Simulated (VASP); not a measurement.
Wanted: the native input for a VASP 6.6.1 run.

| Property | Result |
| --- | --- |
| Task | single point |
| Functional | r2SCAN |
| Potentials or basis | VASP PAW PBE potentials, release 64 (Co) |
| Cutoff | 520 eV |
| k mesh | 13 × 13 × 13 |
| Occupations | fermi-dirac, width 0.1 eV |
| Spin | no spin polarisation |
| Dipole correction | no |
| Further INCAR settings | ALGO = Normal; EDIFF = 1e-06; NBANDS = 16 |

Co:

```xyz
2
Lattice="0.0000 2.3939 2.3939 2.3939 0.0000 2.3939 2.3939 2.3939 0.0000" Properties=species:S:1:pos:R:3 pbc="T T T"
Co    0.5985    0.5985    0.5985
Co    4.1894    4.1894    4.1894
```

This isn't the form of Co at room conditions, which is hcp.

The input as run:

POSCAR

```
Co
1.0
    0.0000000000      2.3939351692      2.3939351692
    2.3939351692      0.0000000000      2.3939351692
    2.3939351692      2.3939351692      0.0000000000
Co
2
Direct
    0.1250000000      0.1250000000      0.1250000000
    0.8750000000      0.8750000000      0.8750000000
```

INCAR.step1

```
SYSTEM = Co
  PREC = Accurate
  ENCUT = 520
  ISMEAR = -1
  SIGMA = 0.1
  LREAL = .FALSE.
  LASPH = .TRUE.
  NELM = 80
  NBANDS = 16
  GGA = PE
  ALGO = Normal
  EDIFF = 1E-4
  LWAVE = .TRUE.
  LCHARG = .FALSE.
```

INCAR.step2

```
SYSTEM = Co
  PREC = Accurate
  ENCUT = 520
  EDIFF = 1E-6
  ISMEAR = -1
  SIGMA = 0.1
  LREAL = .FALSE.
  LASPH = .TRUE.
  NELM = 80
  ALGO = Normal
  ISIF = 2
  LWAVE = .FALSE.
  LCHARG = .FALSE.
  METAGGA = R2SCAN
  LMIXTAU = .TRUE.
  NBANDS = 16
  ISTART = 1
```

KPOINTS

```
regular mesh
0
G
  13 13 13
  0 0 0
```

Potentials or basis: VASP PAW PBE potentials, release 64 (Co).

Command:

```sh
$ cat potpaw_PBE.64/Co/POTCAR > POTCAR
$ cp INCAR.step1 INCAR
$ mpirun -np 1 vasp_std > vasp.out
$ cp INCAR.step2 INCAR
$ mpirun -np 1 vasp_std > vasp.out
```

Results of the run:

| Item | Value |
| --- | --- |
| Pressure | 6.0 GPa |
| Band gap on the k mesh | zero (bands 9 and 10 overlap by 0.94 eV) |

Caveat: the cell stands under pressure; the PAW data sets were made with another functional, which shifts forces and pressure a little; the run has no spin polarisation.

It took 89 s on 1 thread of AMD EPYC 9R45 96-Core Processor (Zen 5) (shared host), peak memory 0.15 GiB.
